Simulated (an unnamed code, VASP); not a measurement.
## One calculation of Nb, two programs

```
CELL_PARAMETERS angstrom
-1.63500 1.63500 1.63500
1.63500 -1.63500 1.63500
1.63500 1.63500 -1.63500
ATOMIC_POSITIONS crystal
Nb 0.00000 0.00000 0.00000
```

Alike in both runs: task relaxation of cell and atoms; functional LDA; k mesh 18 × 18 × 18; occupations gaussian, width 0.1 eV; no spin polarisation.

|  | VASP | unnamed code |
| --- | --- | --- |
| version | VASP 6.6.1 | unnamed code |
| potentials or method | VASP PAW LDA potentials, release 64 (Nb_sv) | scalar-relativistic, plane waves, PAW |
| plane-wave cutoff (eV) | 500 | 420 |
| valence electrons in the cell | 13 | 13 |

```tsv
	VASP	unnamed code	unnamed code less VASP
gap on the k mesh at the Fermi level, each at its own relaxed structure (eV)	none	none	-
relaxed volume (Å³/atom)	17.11	17.13	+0.015
relaxed length of the cell vector where the two differ most in proportion (Å)	2.812	2.812	+0.0008
```

The unnamed code warns that its potentials were made for another functional, while VASP's fit it. LDA's correlation is that of Perdew and Zunger in VASP and of Perdew and Wang (1992) in the unnamed code. A gap of «none» marks a metal or a gap that the smearing closes.

Run times:

- unnamed code: 3.1 s of wall time on 4 threads of an Intel Xeon Platinum 8488C (Sapphire Rapids), started by `dft run input.yaml --threads 4 --pin off --max-ram 10240MiB --backend cpu --events-out ev --progress --plain --runs-dir out`.

Each time is that of a single run on a host shared with other jobs, which can slow it. The unnamed code's time covers its whole relaxation, of 5 steps. The unnamed code was a development build. These times show the scale of the cost.
